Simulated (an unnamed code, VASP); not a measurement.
## Si8GeO16 in VASP and in the unnamed code

```
CELL_PARAMETERS angstrom
-4.98770 -4.98770 0.00000
4.98770 -4.98770 0.00000
0.00000 0.00000 6.96970
ATOMIC_POSITIONS crystal
Si 0.18871 0.52047 0.00095
Si 0.00623 0.19597 0.24999
Si 0.79592 0.47839 0.50844
Si 0.00728 0.80908 0.71048
Si 0.70692 0.99792 0.00346
Si 0.51606 0.69435 0.23756
Si 0.31236 0.00274 0.47758
Si 0.48975 0.29001 0.75150
O 0.31471 0.59959 0.18274
O 0.93383 0.29191 0.45551
O 0.66323 0.43406 0.69298
O 0.05569 0.68326 0.91048
O 0.95223 0.63158 0.56256
O 0.66489 0.53878 0.32449
O 0.05039 0.35465 0.09102
O 0.33015 0.43016 0.84437
O 0.81926 0.06856 0.19538
O 0.48310 0.86288 0.39792
O 0.21850 0.88796 0.65372
O 0.54755 0.14873 0.93189
O 0.37730 0.20620 0.56358
O 0.18259 0.05399 0.29045
O 0.61050 0.79396 0.04878
O 0.87655 0.98113 0.84480
Ge 0.77359 0.02839 0.55791
```

Alike in both runs: functional PBE; dispersion D3(BJ); k mesh 1 × 1 × 1; occupations fermi-dirac, width 0.05 eV; no spin polarisation.

The unnamed code relaxed the structure, and its values are those at the end. VASP's run is a single point on that final structure, the one shown.

```csv
,VASP,unnamed code
version,VASP 6.6.1,unnamed code
potentials or method,"VASP PAW PBE potentials, release 64 (Si, O, Ge_d)","scalar-relativistic, plane waves, PAW"
plane-wave cutoff (eV),520,420
valence electrons in the cell,142,142
```

The unnamed code gave:

| Property | Result |
| --- | --- |
| rms of the force components (eV/Å) | 0.025 |

Question: What did VASP give for the same quantities?

Answer: rms of the force components (eV/Å): 0.026.

The unnamed code's warnings: dispersion switch in reach, relaxed geometry near dispersion switch.

The k mesh is coarse, so the values compare programs but aren't converged.

Run times:

|  | VASP | unnamed code |
| --- | --- | --- |
| wall time | not given | 41 s |
| run on | 1 core | 1 thread |
| processor | Intel Xeon (Emerald Rapids) | Arm Neoverse V2 |
| launch command | `mpirun -np 1 vasp_gam > vasp.out` | `dft run input.yaml --threads 1 --pin off --max-ram 3072MiB --backend cpu --events-out ev --progress --plain --runs-dir out` |

Each run was timed once on a host shared with other jobs, which can slow it. The unnamed code's time covers its whole relaxation, of 15 steps. The unnamed code was a development build. These times show the scale of the cost.
